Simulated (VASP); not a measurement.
# Ti2Al3Ru (P6/mmm) in VASP: single point with PBE

Aim: the single point of Ti2Al3Ru with PBE.

Program: VASP 6.6.1. These are calculated values, not measurements. Logs are shortened: lines on timing, memory, paths and dates and some standing lists are left out, and cuts for length are marked.

**1. The cell of the first run**

Symmetry: P6/mmm, No. 191, hexagonal system. Conventional cell: a = 5.367 Å, b = 5.367 Å, c = 3.203 Å, α = 90.00°, β = 90.00°, γ = 120.00°. Within 2.9 Å of Ti (site symmetry -6m2) lie 6 Al at 2.23 Å. Al (site symmetry mmm) has 4 Ti at 2.23 Å and 4 Al at 2.68 Å within 2.9 Å. Ru (site symmetry 6/mmm) has 6 Ti at 3.10 Å and 12 Al at 3.12 Å and 2 Ru at 3.20 Å within 4.1 Å.

The cell was generated, and may not be a known phase.

**2. Single point, PBE**

INCAR

```
SYSTEM = Ti2Al3Ru
ALGO     = All            ! electronic algorithm
EDIFF    = 1E-6           ! SCF threshold, eV
ENCUT    = 550            ! plane-wave cutoff, eV
GGA      = PE             ! functional
GGA_COMPAT= .False.      
ISEARCH  = 1            
ISIF     = 2              ! what is computed and relaxed
ISMEAR   = 0              ! smearing method
KPAR     = 4            
LASPH    = .True.         ! aspherical terms in the spheres
LCHARG   = .False.        ! write CHGCAR
LREAL    = .False.        ! projectors in reciprocal space
LWAVE    = .False.        ! write WAVECAR
NBANDS   = 32             ! bands
NELM     = 300            ! most SCF steps
PREC     = Accurate       ! precision mode
SIGMA    = 0.1            ! smearing width, eV
```

KPOINTS

```
k-points
0
Gamma
  6 6 6
  0 0 0
```

POSCAR

```
Ti2Al3Ru
1.0
    5.3668474200      0.0000000000      0.0000000000
   -2.6834237100      4.6478262000      0.0000000000
    0.0000000000      0.0000000000      3.2027104800
Ti Al Ru
2 3 1
Direct
    0.3333333300      0.6666666700      0.0000000000
    0.6666666700      0.3333333300      0.0000000000
    0.5000000000      0.0000000000      0.5000000000
    0.5000000000      0.5000000000      0.5000000000
    0.0000000000      0.5000000000      0.5000000000
    0.0000000000      0.0000000000      0.0000000000
```

Potentials or basis: VASP PAW PBE potentials, release 64 (Ti_sv, Al, Ru_pv).

Launch:

```bash
$ cat potpaw_PBE.64/Ti_sv/POTCAR potpaw_PBE.64/Al/POTCAR potpaw_PBE.64/Ru_pv/POTCAR > POTCAR
$ mpirun -np 4 vasp_std > vasp.out
```

OUTCAR:

```text
SYSTEM = Ti2Al3Ru
   EDIFF = 1E-6
   ENCUT = 550
   GGA = PE
   ISIF = 2
   ISMEAR = 0
   LASPH = .True.
   LREAL = .False.
   NELM = 300
   PREC = Accurate

 ion  position               nearest neighbor table
   1  0.333  0.667  0.000-   3 2.23   3 2.23   5 2.23   5 2.23   4 2.23   4 2.23   6 3.10   6 3.10
                             6 3.10
   2  0.667  0.333  0.000-   3 2.23   3 2.23   5 2.23   5 2.23   4 2.23   4 2.23   6 3.10   6 3.10
                             6 3.10
   3  0.500  0.000  0.500-   1 2.23   2 2.23   1 2.23   2 2.23   4 2.68   5 2.68   4 2.68   5 2.68
                             6 3.12   6 3.12   6 3.12   6 3.12
   4  0.500  0.500  0.500-   1 2.23   2 2.23   1 2.23   2 2.23   3 2.68   3 2.68   5 2.68   5 2.68
                             6 3.12   6 3.12   6 3.12   6 3.12
   5  0.000  0.500  0.500-   1 2.23   2 2.23   1 2.23   2 2.23   3 2.68   3 2.68   4 2.68   4 2.68
                             6 3.12   6 3.12   6 3.12   6 3.12
   6  0.000  0.000  0.000-   1 3.10   2 3.10   1 3.10   2 3.10   2 3.10   1 3.10   4 3.12   5 3.12
                             4 3.12   5 3.12   5 3.12   5 3.12   4 3.12   4 3.12   3 3.12   3 3.12

  LATTYP: Found a hexagonal cell.
 ALAT       =     5.3668474200
 C/A-ratio  =     0.5967582510

  Lattice vectors:

 A1 = (   5.3668474200,   0.0000000000,   0.0000000000)
 A2 = (  -2.6834237100,   4.6478262000,   0.0000000000)
 A3 = (   0.0000000000,   0.0000000000,   3.2027104800)

Analysis of symmetry for initial positions (statically):
=====================================================================
 Subroutine PRICEL returns:
 Original cell was already a primitive cell.

 Routine SETGRP: Setting up the symmetry group for a
 hexagonal supercell.

 Subroutine GETGRP returns: Found 24 space group operations
 (whereof 24 operations were pure point group operations)
 out of a pool of 24 trial point group operations.

The static configuration has the point symmetry D_6h.

Analysis of symmetry for dynamics (positions and initial velocities):
=====================================================================
 Subroutine PRICEL returns:
 Original cell was already a primitive cell.

 Routine SETGRP: Setting up the symmetry group for a
 hexagonal supercell.

 Subroutine GETGRP returns: Found 24 space group operations
 (whereof 24 operations were pure point group operations)
 out of a pool of 24 trial point group operations.

The dynamic configuration has the point symmetry D_6h.

 Subroutine INISYM returns: Found 24 space group operations
 (whereof 24 operations are pure point group operations),
 and found     1 'primitive' translations

----------------------------------------------------------------------------------------

                                     Primitive cell

  volume of cell :      79.8890

  direct lattice vectors                    reciprocal lattice vectors
     5.366847420  0.000000000  0.000000000     0.186329128  0.107577172  0.000000000
    -2.683423710  4.647826200  0.000000000     0.000000000  0.215154345  0.000000000
     0.000000000  0.000000000  3.202710480     0.000000000  0.000000000  0.312235529

  length of vectors
     5.366847420  5.366847417  3.202710480     0.215154344  0.215154345  0.312235529

  position of ions in fractional coordinates (direct lattice)
     0.333333330  0.666666670  0.000000000
     0.666666670  0.333333330  0.000000000
     0.500000000  0.000000000  0.500000000
     0.500000000  0.500000000  0.500000000
     1.000000000  0.500000000  0.500000000
     0.000000000  0.000000000  0.000000000

  ion indices of the primitive-cell ions
   primitive index   ion index
                 1           1
                 2           2
                 3           3
                 4           4
                 5           5
                 6           6

----------------------------------------------------------------------------------------

 KPOINTS: k-points

Automatic generation of k-mesh.
 Grid dimensions read from file:
 generate k-points for:    6    6    6

 Generating k-lattice:

  Cartesian coordinates                     Fractional coordinates (reciprocal lattice)
     0.031054855  0.017929529  0.000000000     0.166666667  0.000000000  0.000000000
     0.000000000  0.035859057  0.000000000     0.000000000  0.166666667  0.000000000
     0.000000000  0.000000000  0.052039255     0.000000000  0.000000000  0.166666667

  Length of vectors
     0.035859057  0.035859057  0.052039255

  Shift w.r.t. Gamma in fractional coordinates (k-lattice)
     0.000000000  0.000000000  0.000000000

 Subroutine IBZKPT returns following result:
 ===========================================

 Found     28 irreducible k-points:

 Following reciprocal coordinates:
            Coordinates               Weight
  0.000000  0.000000  0.000000      1.000000
  0.166667  0.000000  0.000000      6.000000
  0.333333  0.000000  0.000000      6.000000
  0.500000  0.000000  0.000000      3.000000
  0.166667  0.166667  0.000000      6.000000
  0.333333  0.166667  0.000000     12.000000
[... 16 lines left out ...]
  0.166667  0.000000  0.500000      6.000000
  0.333333  0.000000  0.500000      6.000000
 [... further k-points ...]
   k-points           NKPTS =     28   k-points in BZ     NKDIM =     28   number of bands    NBANDS=     32
   number of dos      NEDOS =    301   number of ions     NIONS =      6
   total plane-waves  NPLWV =  42336
   dimension x,y,z NGX =    42 NGY =   42 NGZ =   24
   dimension x,y,z NGXF=    84 NGYF=   84 NGZF=   48
   ions per type =               2   3   1
   NGX,Y,Z   is equivalent  to a cutoff of  13.01, 13.01, 12.46 a.u.
   NGXF,Y,Z  is equivalent  to a cutoff of  26.02, 26.02, 24.92 a.u.
 SYSTEM =  Ti2Al3Ru
   PREC   = accura    normal or accurate (medium, high low for compatibility)
   ISTART =      0    job   : 0-new  1-cont  2-samecut
   ICHARG =      2    charge: 1-file 2-atom 10-const
   ISPIN  =      1    spin polarized calculation?
   LNONCOLLINEAR =      F non collinear calculations
   LSORBIT =      F    spin-orbit coupling
   LASPH  =      T    aspherical Exc in radial PAW
   ENCUT  =  550.0 eV  40.42 Ry    6.36 a.u.  10.26 10.26  6.12*2*pi/ulx,y,z
   NELM   =    300;   NELMIN=  2; NELMDL= -5     # of ELM steps
   EDIFF  = 0.1E-05   stopping-criterion for ELM
   LREAL  =      F    real-space projection
   EDIFFG = 0.1E-04   stopping-criterion for IOM
   NSW    =      0    number of steps for IOM
   IBRION =     -1    ionic relax: 0-MD 1-quasi-New 2-CG
   NFREE  =      0    steps in history (QN), initial steepest desc. (CG)
   ISIF   =      2    stress and relaxation
   ISYM   =      2    0-nonsym 1-usesym 2-fastsym
   POTIM  = 0.5000    time-step for ionic-motion
   TEBEG  =    0.0;   TEEND  =   0.0 temperature during run
   PSTRESS=    0.0 pullay stress
   NELECT =      47.0000    total number of electrons
   NUPDOWN=      -1.0000    fix difference up-down
   EMIN   =  10.00;   EMAX   =-10.00  energy-range for DOS
   EFERMI =   0.00;   METHOD = LEGACY
   ISMEAR =     0;   SIGMA  =   0.10  broadening in eV -4-tet -1-fermi 0-gaus
   EFERMI_NEDOS =   21; number of points for ismear=-14 and -15
   IALGO  =     58    algorithm
   IMIX   =      4    mixing-type and parameters
     AMIX     =   0.40;   BMIX     =  1.00
     AMIX_MAG =   1.60;   BMIX_MAG =  1.00
  volume/ion in A,a.u.               =      13.31        89.85
  Fermi-wavevector in a.u.,A,eV,Ry     =   1.371761  2.592253 25.602474  1.881729
  Thomas-Fermi vector in A             =   2.497429
   LORBIT       =      0    0 simple, 1 ext, 2 COOP (PROOUT), +10 PAW based schemes
   GGA     = PE    functional components
   LHFCALC =     F    Hartree Fock is set to
   AEXX    =    0.0000 exact exchange contribution
   IVDW    =     0    specifies the selected vdW correction
   LEPSILON=     F    determine dielectric tensor
   LRPA    =     F    only Hartree local field effects (RPA)
 non-spin polarized calculation
 Gauss-broadening in eV      SIGMA  =   0.10
  energy-cutoff  :      550.00
  volume of cell :       79.89
 maximum number of plane-waves:      2368
 NGX is ok and might be reduce to    42

 number of electron      46.9999990 magnetization

 Free energy of the ion-electron system (eV)
  ---------------------------------------------------
  ext. energy  EPLUGINS =         0.00000000
  ---------------------------------------------------
  free energy    TOTEN  =       -26.92748482 eV

  energy without entropy =      -26.89399870  energy(sigma->0) =      -26.91074176

 E-fermi :  10.0837     XC(G=0): -12.0365

 val. band max:       10.0691476615   @ k =   0.3333   0.1667   0.5000
 cond. band min:      10.0899188001   @ k =   0.1667   0.1667   0.5000
 fundamental gap:      0.0207711386
 Fermi energy:        10.0836559673

 k-point     1 :       0.0000    0.0000    0.0000
  band No.  band energies     occupation
      1     -45.3566      2.00000
      2     -45.3174      2.00000
      3     -32.0661      2.00000
      4     -32.0661      2.00000
      5     -31.8534      2.00000
      6     -21.8639      2.00000
[... 24 lines left out ...]
     31      13.9545      0.00000
     32      14.6746      0.00000

 k-point     2 :       0.1667    0.0000    0.0000
  band No.  band energies     occupation
      1     -45.3543      2.00000
      2     -45.3197      2.00000
      3     -32.0661      2.00000
      4     -32.0660      2.00000
      5     -31.8534      2.00000
      6     -21.8654      2.00000
[... 24 lines left out ...]
     31      14.1937      0.00000
     32      14.9608      0.00000

 k-point     3 :       0.3333    0.0000    0.0000
  band No.  band energies     occupation
      1     -45.3484      2.00000
      2     -45.3257      2.00000
      3     -32.0662      2.00000
      4     -32.0658      2.00000
      5     -31.8534      2.00000
      6     -21.8710      2.00000
[... 24 lines left out ...]
     31      14.7273      0.00000
     32      14.8610      0.00000

 k-point     4 :       0.5000    0.0000    0.0000
  band No.  band energies     occupation
      1     -45.3436      2.00000
      2     -45.3305      2.00000
      3     -32.0662      2.00000
      4     -32.0658      2.00000
      5     -31.8534      2.00000
      6     -21.8737      2.00000
[... 24 lines left out ...]
     31      15.0616      0.00000
     32      15.1634      0.00000

 k-point     5 :       0.1667    0.1667    0.0000
  band No.  band energies     occupation
      1     -45.3501      2.00000
      2     -45.3239      2.00000
      3     -32.0661      2.00000
      4     -32.0659      2.00000
      5     -31.8534      2.00000
      6     -21.8713      2.00000
[... 584 lines left out ...]
     31      13.8044      0.00000
     32      14.0503      0.00000

 k-point    22 :       0.0000    0.0000    0.5000
  band No.  band energies     occupation
      1     -45.3348      2.00000
      2     -45.3036      2.00000
      3     -32.0582      2.00000
      4     -32.0582      2.00000
      5     -31.9388      2.00000
      6     -22.1202      2.00000
[... 24 lines left out ...]
     31      15.9244      0.00000
     32      16.0064      0.00000

 k-point    23 :       0.1667    0.0000    0.5000
  band No.  band energies     occupation
      1     -45.3330      2.00000
      2     -45.3054      2.00000
      3     -32.0583      2.00000
      4     -32.0582      2.00000
      5     -31.9388      2.00000
      6     -22.1157      2.00000
[... 24 lines left out ...]
     31      14.6776      0.00000
     32      14.9068      0.00000

 k-point    24 :       0.3333    0.0000    0.5000
  band No.  band energies     occupation
      1     -45.3283      2.00000
      2     -45.3102      2.00000
      3     -32.0583      2.00000
      4     -32.0579      2.00000
      5     -31.9388      2.00000
      6     -22.1039      2.00000
[... 24 lines left out ...]
     31      13.4932      0.00000
     32      13.7229      0.00000

 [... further k-points ...]

------------------------ aborting loop because EDIFF is reached ----------------------------------------

  FORCE on cell =-STRESS in cart. coord.  units (eV):
  Direction    XX          YY          ZZ          XY          YZ          ZX
  --------------------------------------------------------------------------------------
  -------------------------------------------------------------------------------------
  Total       17.8487437     17.8487437     46.3729946      0.0000000      0.0000000      0.0000000
  in kB      357.9574673    357.9574667    930.0127765      0.0000000      0.0000000      0.0000000
  external PRESSURE =     548.6425702 kB  Pullay stress =       0.0000000 kB

 VOLUME and BASIS-vectors are now :
 -----------------------------------------------------------------------------
  energy-cutoff  :      550.00
  volume of cell :       79.89
      direct lattice vectors                 reciprocal lattice vectors
     5.366847420  0.000000000  0.000000000     0.186329128  0.107577172  0.000000000
    -2.683423710  4.647826200  0.000000000     0.000000000  0.215154345  0.000000000
     0.000000000  0.000000000  3.202710480     0.000000000  0.000000000  0.312235529

 POSITION                                       TOTAL-FORCE (eV/Angst)
 -----------------------------------------------------------------------------------
     -0.00000      3.09855      0.00000        -0.000000      0.000000     -0.000000
      2.68342      1.54928      0.00000         0.000000     -0.000000      0.000000
      2.68342      0.00000      1.60136         0.000000      0.000000      0.000000
      1.34171      2.32391      1.60136         0.000000      0.000000      0.000000
     -1.34171      2.32391      1.60136         0.000000      0.000000      0.000000
      0.00000      0.00000      0.00000         0.000000      0.000000      0.000000
 -----------------------------------------------------------------------------------
    total drift:                                0.000000     -0.000000      0.000000

  FREE ENERGIE OF THE ION-ELECTRON SYSTEM (eV)
  ---------------------------------------------------
  free  energy   TOTEN  =       -26.9274848172 eV

  energy  without entropy=      -26.8939972424  energy(sigma->0) =      -26.91074103
```

Wall time 68 s (4 MPI ranks of Intel Xeon Platinum 8259CL at 2.50GHz (Skylake/Cascade Lake), shared host); peak memory 0.3 GiB.

What came out:

| Property | Result |
| --- | --- |
| Free energy | -26.9275 eV |
| Pressure | 54.9 GPa |
| Band gap on the k mesh | zero (an odd number of electrons rules out a gap without spin polarisation) |

Levels at points of the mesh, in eV from the Fermi level:
| k point | band 19 | band 20 | band 21 | band 22 | band 23 | band 24 | band 25 | band 26 | band 27 | band 28 |
| --- | --- | --- | --- | --- | --- | --- | --- | --- | --- | --- |
| (0.00, 0.00, 0.00) | -2.25 | -0.56 | -0.56 | -0.41 | -0.41 | 0.21 | 0.21 | 1.66 | 1.66 | 2.70 |
| (0.50, 0.00, 0.00) | -1.95 | -1.46 | -0.91 | -0.58 | 0.22 | 0.36 | 0.72 | 1.25 | 1.60 | 2.02 |
| (0.00, 0.00, 0.50) | -1.96 | -1.04 | -0.06 | -0.06 | 0.08 | 0.08 | 0.24 | 0.24 | 0.98 | 3.08 |
| (0.50, 0.00, 0.50) | -1.53 | -0.88 | -0.79 | -0.76 | -0.63 | -0.53 | 0.69 | 1.05 | 1.63 | 1.99 |

Caveat: the stress differs along the axes, from 36 to 93 GPa.

The gap in the log of VASP goes by the Fermi energy; the results here count the filled bands.